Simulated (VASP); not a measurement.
A run of VASP 6.6.1:

The input POSCAR:

```
IrO2
1.0
    4.5856015830      0.0000000000      0.0000000000
    0.0000000000      4.5856015830      0.0000000000
    0.0000000000      0.0000000000      3.2090446103
Ir O
2 4
Direct
    0.0000000000      0.0000000000      0.0000000000
    0.5000000000      0.5000000000      0.5000000000
    0.3083280482      0.3083280482      0.0000000000
    0.1916719518      0.8083280482      0.5000000000
    0.6916719518      0.6916719518      0.0000000000
    0.8083280482      0.1916719518      0.5000000000
```

File INCAR.step1:

```
SYSTEM = IrO2
ALGO = Normal
EDIFF = 1E-5
EDIFFG = -0.005
ENCUT = 660
GGA = PE
GGA_COMPAT = .False.
IBRION = 2
ISIF = 3
ISMEAR = 0
KPAR = 4
LASPH = .True.
LCHARG = .False.
LREAL = .False.
LWAVE = .True.
NELM = 120
NELMIN = 4
NSW = 100
PREC = Accurate
SIGMA = 0.1
```

INCAR.step2

```
SYSTEM = IrO2
ALGO = Normal
EDIFF = 1E-7
EDIFFG = -0.01
ENCUT = 660
GGA_COMPAT = .False.
IBRION = 2
ISIF = 4
ISMEAR = 0
ISTART = 1
KPAR = 4
LASPH = .True.
LCHARG = .False.
LMIXTAU = .True.
LREAL = .False.
LWAVE = .False.
METAGGA = R2SCAN
NELM = 120
NELMIN = 4
NSW = 50
PREC = Accurate
SIGMA = 0.1
```

The input KPOINTS:

```
k-points
0
Gamma
  8 8 12
  0 0 0
```

Potentials or basis: VASP PAW PBE potentials, release 64 (Ir, O).

Command:

```console
$ cat potpaw_PBE.64/Ir/POTCAR potpaw_PBE.64/O/POTCAR > POTCAR
$ cp INCAR.step1 INCAR
$ mpirun -np 4 vasp_std > vasp.out
$ cp INCAR.step2 INCAR
$ mpirun -np 4 vasp_std > vasp.out
```

Hardware: 4 MPI ranks on Oxide Virtual Turin-like Processor (shared host).

How long does it take, and how much memory?

Run time: 23 min on 4 MPI ranks on Oxide Virtual Turin-like Processor, on a shared host, peak memory 0.35 GiB a rank. Counts: k points 105, ion steps 4.
